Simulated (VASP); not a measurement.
# MgB31N32 (a cell with a defect): single point with PBEsol

The system is MgB31N32 (a cell with a defect).

```
CELL_PARAMETERS angstrom
7.21159 0.00000 0.00000
0.00000 7.21159 0.00000
0.00000 0.00000 7.21159
ATOMIC_POSITIONS crystal
B 0.99986 0.00029 0.00000
B 0.99930 0.99968 0.50177
B 0.99930 0.50206 0.99939
B 0.99962 0.50011 0.49981
B 0.50162 0.99969 0.99943
B 0.49967 0.00001 0.49980
B 0.49967 0.50011 0.99970
B 0.24920 0.24961 0.00095
B 0.24531 0.24582 0.50163
B 0.24935 0.75065 0.99865
B 0.24651 0.75417 0.49960
B 0.75022 0.24979 0.99865
B 0.75379 0.24689 0.49962
B 0.75059 0.75104 0.00015
B 0.75275 0.75318 0.50470
B 0.24921 0.00123 0.24934
B 0.24934 0.99891 0.75034
B 0.24533 0.50192 0.24550
B 0.24652 0.49991 0.75389
B 0.75020 0.99890 0.24949
B 0.75057 0.00042 0.75074
B 0.75378 0.49992 0.24660
B 0.75275 0.50501 0.75288
B 0.00081 0.24959 0.24933
B 0.99852 0.24980 0.75036
B 0.99852 0.75065 0.24952
B 0.99999 0.75103 0.75075
B 0.50146 0.24581 0.24548
B 0.49942 0.24693 0.75395
B 0.49943 0.75416 0.24665
B 0.50457 0.75318 0.75285
Mg 0.49830 0.49844 0.49832
N 0.12482 0.12525 0.12498
N 0.12130 0.12175 0.62619
N 0.12133 0.62648 0.12147
N 0.12485 0.62530 0.62501
N 0.62605 0.12173 0.12143
N 0.62484 0.12534 0.62499
N 0.62486 0.62530 0.12504
N 0.64368 0.64413 0.64381
N 0.37507 0.37549 0.12486
N 0.35148 0.35202 0.64768
N 0.37324 0.87881 0.12162
N 0.37524 0.87564 0.62492
N 0.87839 0.37366 0.12157
N 0.87519 0.37567 0.62493
N 0.87494 0.87537 0.12498
N 0.87832 0.87877 0.62565
N 0.37507 0.12517 0.37522
N 0.37323 0.12188 0.87850
N 0.35157 0.64786 0.35176
N 0.37525 0.62523 0.87536
N 0.87837 0.12185 0.37336
N 0.87493 0.12527 0.87509
N 0.87521 0.62524 0.37539
N 0.87831 0.62594 0.87848
N 0.12470 0.37550 0.37522
N 0.12140 0.37366 0.87856
N 0.12145 0.87882 0.37338
N 0.12484 0.87537 0.87509
N 0.64764 0.35189 0.35156
N 0.62477 0.37568 0.87533
N 0.62477 0.87563 0.37540
N 0.62548 0.87875 0.87846
```

```
Program                : VASP 6.6.1
Task                   : single point
Functional             : PBEsol
Potentials or basis    : VASP PAW PBE potentials, release 64 (B, Mg, N)
Cutoff                 : 520 eV
k mesh                 : 1 × 1 × 1, shifted
Occupations            : fermi-dirac, width 0.05 eV
Spin                   : collinear spin
Dipole correction      : no
Charge                 : 1
Further INCAR settings : LREAL = Auto; ALGO = Normal; EDIFF = 1e-06; NBANDS = 170; ISYM = 0; NELECT = 254.0
```

```
Largest force                                         : 0.827 eV/Å
Net moment                                            : 1.56 μB per cell
Site moments                                          : B -0.00, +0.01, +0.00 (each value once); Mg +0.04; N +0.02, +0.04, +0.01, +0.10, +0.15, +0.03 (each value once) μB
Valence electrons inside the program's atomic spheres : B 2.04, 2.12, 2.05, 2.07, 2.06 (each value once); Mg 0.75; N 3.97, 3.95, 4.05, 4.00, 3.96, 3.98 (each value once)
```

Forces in eV/Å, atoms in the order of the input:
```
B    0.033  0.035  0.036
B    0.127  0.137 -0.448
B    0.127 -0.445  0.141
B    0.094  0.026  0.026
B   -0.451  0.135  0.130
B    0.022  0.109  0.028
B    0.026  0.026  0.112
B    0.026  0.030 -0.022
B    0.096  0.088  0.034
B    0.051  0.082  0.106
B   -0.012 -0.031 -0.289
B    0.080  0.047  0.098
B   -0.031 -0.010 -0.298
B   -0.014 -0.015  0.208
B    0.113  0.116 -0.613
B    0.027 -0.021  0.030
B    0.052  0.107  0.084
B    0.097  0.028  0.095
B   -0.021 -0.289 -0.027
B    0.083  0.106  0.048
B   -0.012  0.215 -0.013
B   -0.028 -0.293 -0.011
B    0.113 -0.614  0.115
B   -0.026  0.034  0.030
B    0.096  0.045  0.081
B    0.101  0.082  0.045
B    0.208 -0.014 -0.016
B    0.039  0.083  0.087
B   -0.290 -0.010 -0.040
B   -0.288 -0.030 -0.007
B   -0.617  0.114  0.118
Mg  -0.256 -0.252 -0.260
N   -0.016 -0.022 -0.022
N   -0.115 -0.116  0.034
N   -0.119  0.033 -0.120
N   -0.097  0.023  0.025
N    0.030 -0.115 -0.112
N    0.023 -0.107  0.026
N    0.021  0.021 -0.108
N    0.479  0.474  0.478
N   -0.047 -0.040 -0.054
N    0.195  0.179  0.029
N    0.179  0.000 -0.098
N    0.079 -0.086  0.013
N    0.005  0.184 -0.095
N   -0.080  0.081  0.013
N   -0.044 -0.047 -0.079
N   -0.202 -0.205  0.318
N   -0.044 -0.052 -0.045
N    0.180 -0.100  0.008
N    0.188  0.033  0.182
N    0.078  0.014 -0.090
N    0.006 -0.098  0.186
N   -0.044 -0.080 -0.048
N   -0.085  0.009  0.080
N   -0.200  0.318 -0.204
N   -0.051 -0.045 -0.048
N   -0.082  0.182 -0.007
N   -0.091 -0.002  0.181
N   -0.081 -0.046 -0.046
N    0.017  0.196  0.202
N    0.016  0.079 -0.082
N    0.016 -0.086  0.076
N    0.322 -0.203 -0.202
```

Levels at points of the mesh, in eV from the Fermi level:
Spin up:
```csv
k point,band 126,band 127,band 128,band 129,band 130,band 131
"(0.25, 0.25, 0.25)",-0.79,-0.09,-0.09,5.41,5.41,5.51
```
Spin down:
| k point | band 123 | band 124 | band 125 | band 126 | band 127 | band 128 | band 129 | band 130 |
| --- | --- | --- | --- | --- | --- | --- | --- | --- |
| (0.25, 0.25, 0.25) | -1.18 | -0.69 | -0.69 | -0.68 | 0.18 | 0.19 | 5.43 | 5.43 |

Run time: 20 min on 1 thread of AMD EPYC 7R43 64-Core Processor (Zen 3), on a shared host, peak memory 0.67 GiB.

Caveat: the cell carries a net charge on a neutralising background, which shifts energy and pressure; the cell is charged against a uniform background, so pressure and absolute levels hang on convention; the PAW data sets were made with another functional, which shifts forces and pressure a little.
